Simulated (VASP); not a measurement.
# V (Im-3m) in VASP: further runs, part 2 of 2

VASP 6.6.1.

## 4. Single point, r2SCAN (12.75 Å³/atom)

This run uses another cell than the first one, of 12.75 Å³/atom.

POSCAR

```
V
1.0
   -1.4716078297      1.4716078297      1.4716078297
    1.4716078297     -1.4716078297      1.4716078297
    1.4716078297      1.4716078297     -1.4716078297
V
1
Direct
    0.0000000000      0.0000000000      0.0000000000
```

INCAR.step1

```
SYSTEM = V
ALGO = Normal
EDIFF = 1E-4
ENCUT = 520
GGA = PE
ISMEAR = -1
LASPH = .TRUE.
LCHARG = .FALSE.
LREAL = .FALSE.
LWAVE = .TRUE.
NBANDS = 12
NELM = 80
PREC = Accurate
SIGMA = 0.1
```

INCAR.step2

```
SYSTEM = V
ALGO = Normal
EDIFF = 1E-6
ENCUT = 520
ISIF = 2
ISMEAR = -1
ISTART = 1
LASPH = .TRUE.
LCHARG = .FALSE.
LMIXTAU = .TRUE.
LREAL = .FALSE.
LWAVE = .FALSE.
METAGGA = R2SCAN
NBANDS = 12
NELM = 80
PREC = Accurate
SIGMA = 0.1
```

KPOINTS

```
k-points
0
G
  24 24 24
  0 0 0
```

Potentials or basis: VASP PAW PBE potentials, release 64 (V_sv).

Started as:

```bash
cat potpaw_PBE.64/V_sv/POTCAR > POTCAR
cp INCAR.step1 INCAR
mpirun -np 1 vasp_std > vasp.out
cp INCAR.step2 INCAR
mpirun -np 1 vasp_std > vasp.out
```

OUTCAR:

```text
SYSTEM = V
   EDIFF = 1E-6
   ENCUT = 520
   ISIF = 2
   ISMEAR = -1
   ISTART = 1
   LASPH = .TRUE.
   LREAL = .FALSE.
   METAGGA = R2SCAN
   NELM = 80
   PREC = Accurate

 ion  position               nearest neighbor table
   1  0.000  0.000  0.000-

  LATTYP: Found a body centered cubic cell.
 ALAT       =     2.9432156594

  Lattice vectors:

 A1 = (  -1.4716078297,   1.4716078297,   1.4716078297)
 A2 = (   1.4716078297,  -1.4716078297,   1.4716078297)
 A3 = (   1.4716078297,   1.4716078297,  -1.4716078297)

Analysis of symmetry for initial positions (statically):
=====================================================================
 Subroutine PRICEL returns:
 Original cell was already a primitive cell.

 Routine SETGRP: Setting up the symmetry group for a
 body centered cubic supercell.

 Subroutine GETGRP returns: Found 48 space group operations
 (whereof 48 operations were pure point group operations)
 out of a pool of 48 trial point group operations.

The static configuration has the point symmetry O_h .

Analysis of symmetry for dynamics (positions and initial velocities):
=====================================================================
[... 160 lines left out ...]
 Fermi energy:        10.3898184085

 k-point     1 :       0.0000    0.0000    0.0000
  band No.  band energies     occupation
      1     -55.8735      2.00000
      2     -27.9253      2.00000
      3     -27.9252      2.00000
      4     -27.9252      2.00000
      5       3.1967      2.00000
      6      10.8701      0.01628
      7      10.8701      0.01628
      8      10.8701      0.01628
      9      13.1981      0.00000
     10      13.1981      0.00000
     11      32.0438      0.00000
     12      32.0438      0.00000
[... 331 lines left out ...]
 k-point    24 :       0.4583    0.0417    0.0000
  band No.  band energies     occupation
      1     -55.6164      2.00000
      2     -29.0288      2.00000
      3     -28.2694      2.00000
      4     -27.9437      2.00000
      5       6.8800      2.00000
      6       9.1259      1.99999
      7      11.8713      0.00000
      8      13.1736      0.00000
      9      13.7092      0.00000
     10      15.0765      0.00000
     11      21.7666      0.00000
     12      27.2677      0.00000

 [... further k-points ...]
[... 5 lines left out ...]
  --------------------------------------------------------------------------------------
  -------------------------------------------------------------------------------------
  Total        0.7452384      0.7452384      0.7452384     -0.0000000      0.0000000     -0.0000000
  in kB       93.6633224     93.6633224     93.6633224     -0.0000000      0.0000000     -0.0000000
  external PRESSURE =      93.6633224 kB  Pullay stress =       0.0000000 kB

 VOLUME and BASIS-vectors are now :
 -----------------------------------------------------------------------------
  energy-cutoff  :      520.00
  volume of cell :       12.75
      direct lattice vectors                 reciprocal lattice vectors
    -1.471607830  1.471607830  1.471607830     0.000000000  0.339764433  0.339764433
     1.471607830 -1.471607830  1.471607830     0.339764433  0.000000000  0.339764433
     1.471607830  1.471607830 -1.471607830     0.339764433  0.339764433  0.000000000

 POSITION                                       TOTAL-FORCE (eV/Angst)
 -----------------------------------------------------------------------------------
      0.00000      0.00000      0.00000         0.000000      0.000000      0.000000
 -----------------------------------------------------------------------------------
    total drift:                                0.000000     -0.000000      0.000000

  FREE ENERGIE OF THE ION-ELECTRON SYSTEM (eV)
  ---------------------------------------------------
  free  energy   TOTEN  =       -14.1393190049 eV

  energy  without entropy=      -14.0884630982  energy(sigma->0) =      -14.11389105
```

OUTCAR.step1:

```text
SYSTEM = V
   EDIFF = 1E-4
   ENCUT = 520
   GGA = PE
   ISMEAR = -1
[... 575 lines left out ...]

 POSITION                                       TOTAL-FORCE (eV/Angst)
 -----------------------------------------------------------------------------------
      0.00000      0.00000      0.00000        -0.000000      0.000000     -0.000000
 -----------------------------------------------------------------------------------
    total drift:                                0.000000      0.000000      0.000000

  FREE ENERGIE OF THE ION-ELECTRON SYSTEM (eV)
  ---------------------------------------------------
  free  energy   TOTEN  =        -8.9949770495 eV

  energy  without entropy=       -8.9415522260  energy(sigma->0) =       -8.96826464
```

OSZICAR.step1:

```text
N       E                     dE             d eps       ncg     rms          rms(c)
DAV:   1     0.901837219183E+02    0.90184E+02   -0.70416E+03  9944   0.119E+03
DAV:   2    -0.899322072115E+01   -0.99177E+02   -0.96205E+02 10120   0.331E+02
DAV:   3    -0.102714427074E+02   -0.12782E+01   -0.12749E+01 10936   0.439E+01
DAV:   4    -0.102777660982E+02   -0.63234E-02   -0.63233E-02 10636   0.327E+00
DAV:   5    -0.102778417489E+02   -0.75651E-04   -0.75649E-04 10844   0.336E-01    0.198E+01
DAV:   6    -0.902230184194E+01    0.12555E+01   -0.27651E+00 10316   0.280E+01    0.236E+00
DAV:   7    -0.900260067516E+01    0.19701E-01   -0.23855E-02 10500   0.184E+00    0.119E+00
DAV:   8    -0.899494015394E+01    0.76605E-02   -0.47746E-03 10452   0.103E+00    0.500E-02
DAV:   9    -0.899497704952E+01   -0.36896E-04   -0.83907E-05  6524   0.139E-01
   1 F= -.89949770E+01 E0= -.89682646E+01  d E =-.534248E-01
```

It took 3.1 min on 1 thread of Intel Xeon 8481C, shared host; peak memory 0.18 GiB.

Results:

```
Free energy            : -14.1393 eV
Pressure               : 9.4 GPa
Band gap on the k mesh : zero (an odd number of electrons rules out a gap without spin polarisation)
```

Levels at points of the mesh, in eV from the Fermi level:
| k point | band 5 | band 6 | band 7 | band 8 | band 9 | band 10 |
| --- | --- | --- | --- | --- | --- | --- |
| (0.00, 0.00, 0.00) | -7.19 | 0.48 | 0.48 | 0.48 | 2.81 | 2.81 |
| (0.50, 0.00, 0.00) | -3.56 | -1.28 | 1.71 | 2.80 | 3.23 | 4.59 |
| (0.50, 0.50, 0.50) | -3.41 | -3.41 | 4.15 | 4.15 | 4.15 | 11.18 |

Caveat: the cell stands under pressure; the PAW data sets were made with another functional, which shifts forces and pressure a little.

## 5. Single point, r2SCAN

This run uses another cell than the first one, of 13.28 Å³/atom.

POSCAR

```
V
1.0
   -1.4917693464      1.4917693464      1.4917693464
    1.4917693464     -1.4917693464      1.4917693464
    1.4917693464      1.4917693464     -1.4917693464
V
1
Direct
    0.0000000000      0.0000000000      0.0000000000
```

INCAR.step1

```
SYSTEM = V
PREC     = Accurate       ! precision mode
ENCUT    = 520            ! plane-wave cutoff, eV
ISMEAR   = -1             ! smearing method
SIGMA    = 0.1            ! smearing width, eV
LREAL    = .False.        ! projectors in reciprocal space
LASPH    = .True.         ! aspherical terms in the spheres
NELM     = 80             ! most SCF steps
NBANDS   = 12             ! bands
GGA      = PE             ! functional
ALGO     = Normal         ! electronic algorithm
EDIFF    = 1E-4           ! SCF threshold, eV
LWAVE    = .True.         ! write WAVECAR
LCHARG   = .False.        ! write CHGCAR
```

INCAR.step2

```
SYSTEM = V
PREC     = Accurate       ! precision mode
ENCUT    = 520            ! plane-wave cutoff, eV
EDIFF    = 1E-7           ! SCF threshold, eV
ISMEAR   = -1             ! smearing method
SIGMA    = 0.1            ! smearing width, eV
LREAL    = .False.        ! projectors in reciprocal space
LASPH    = .True.         ! aspherical terms in the spheres
NELM     = 80             ! most SCF steps
ALGO     = Normal         ! electronic algorithm
ISIF     = 2              ! what is computed and relaxed
LWAVE    = .False.        ! write WAVECAR
LCHARG   = .False.        ! write CHGCAR
METAGGA  = R2SCAN         ! meta-GGA
LMIXTAU  = .True.       
NBANDS   = 12             ! bands
ISTART   = 1
```

KPOINTS

```
Automatic mesh
0
Gamma
  24 24 24
  0 0 0
```

Started as:

```bash
cat potpaw_PBE.64/V_sv/POTCAR > POTCAR
cp INCAR.step1 INCAR
mpirun -np 1 vasp_std > vasp.out
cp INCAR.step2 INCAR
mpirun -np 1 vasp_std > vasp.out
```

Run time: 2.8 min. Hardware: 1 thread of Intel Xeon 8481C, shared host; peak memory 0.18 GiB.

Results (log left out):

| Quantity | Value |
| --- | --- |
| Free energy | -14.1559 eV |
| Pressure | 0.8 GPa |
| Band gap on the k mesh | zero (an odd number of electrons rules out a gap without spin polarisation) |

Levels at points of the mesh, in eV from the Fermi level:
```
           k point  band 4  band 5  band 6  band 7  band 8  band 9  band 10  band 11
(0.00, 0.00, 0.00)  -38.44   -7.11    0.47    0.47    0.47    2.69     2.69    21.33
(0.50, 0.00, 0.00)  -38.45   -3.41   -1.19    1.55    2.67    3.08     4.35    10.77
(0.50, 0.50, 0.50)  -39.10   -3.19   -3.19    3.94    3.94    3.94    10.76    10.76
```

Caveat: the PAW data sets were made with another functional, which shifts forces and pressure a little.

## 6. Summary

| cell | gap on the mesh (eV) | pressure (GPa) |
| --- | --- | --- |
| a = 2.476 Å, angles 109.5°, 1 atom | none | 32.4 |
| a = 2.513 Å, angles 109.5°, 1 atom | none | 19.8 |
| a = 2.549 Å, angles 109.5°, 1 atom | none | 9.4 |
| a = 2.584 Å, angles 109.5°, 1 atom | none | 0.8 |

Alike in all rows: task single point; level r2SCAN; potentials or basis VASP PAW PBE potentials, release 64 (V_sv); no spin polarisation; k mesh 24 × 24 × 24; cutoff (eV) 520; smearing fermi-dirac 0.1 eV.

Caveats: the PAW data sets were made with another functional, which shifts forces and pressure a little; the cell stands under pressure (at least some runs).

Absolute energies hang on the potentials; compare differences alone.
